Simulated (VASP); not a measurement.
## Ti: single point with r2SCAN

Ti:

```
Ti
1.0
    -1.64100    1.64100    1.61638
     1.64100   -1.64100    1.61638
     1.64100    1.64100   -1.61638
Ti
1
Direct
  0.00000 0.00000 0.00000
```

This cell differs from its parent crystal: strain +0.000 along x and y, -0.015 along z.

| Property | Result |
| --- | --- |
| Program | VASP 6.6.1 |
| Task | single point |
| Functional | r2SCAN |
| Potentials or basis | VASP PAW PBE potentials, release 64 (Ti_sv) |
| Cutoff | 520 eV |
| k mesh | 20 × 20 × 20 |
| Occupations | gaussian, width 0.15 eV |
| Spin | no spin polarisation |
| Dipole correction | no |
| Further INCAR settings | ALGO = Normal; EDIFF = 1e-07; NBANDS = 12 |

The pressure is -0.8 GPa. The band gap on the k mesh is zero (bands 6 and 7 overlap by 1.83 eV).

Stress tensor (GPa, compression positive):
```
-0.61  0.00  0.00
 0.00 -0.61  0.00
 0.00  0.00 -1.23
```

Levels at points of the mesh, in eV from the Fermi level:
```
           k point  band 3  band 4  band 5  band 6  band 7  band 8  band 9  band 10
(0.00, 0.00, 0.00)  -33.72  -33.72   -6.34    1.06    1.18    1.18    2.84     2.98
(0.50, 0.00, 0.00)  -33.94  -33.73   -2.57   -0.38    0.99    2.95    3.30     4.47
(0.50, 0.50, 0.00)  -33.93  -33.72   -2.58   -0.23    0.88    2.83    3.24     4.46
(0.50, 0.50, 0.50)  -34.20  -34.18   -2.28   -2.24    4.10    4.10    4.12     8.58
```

Wall time 18 min on 1 thread of AMD EPYC 7R43 64-Core Processor (Zen 3), on a shared host, peak memory 0.21 GiB.

Caveat: the cell differs from its parent crystal (strain +0.000 along x and y, -0.015 along z); the PAW data sets were made with another functional, which shifts forces and pressure a little.
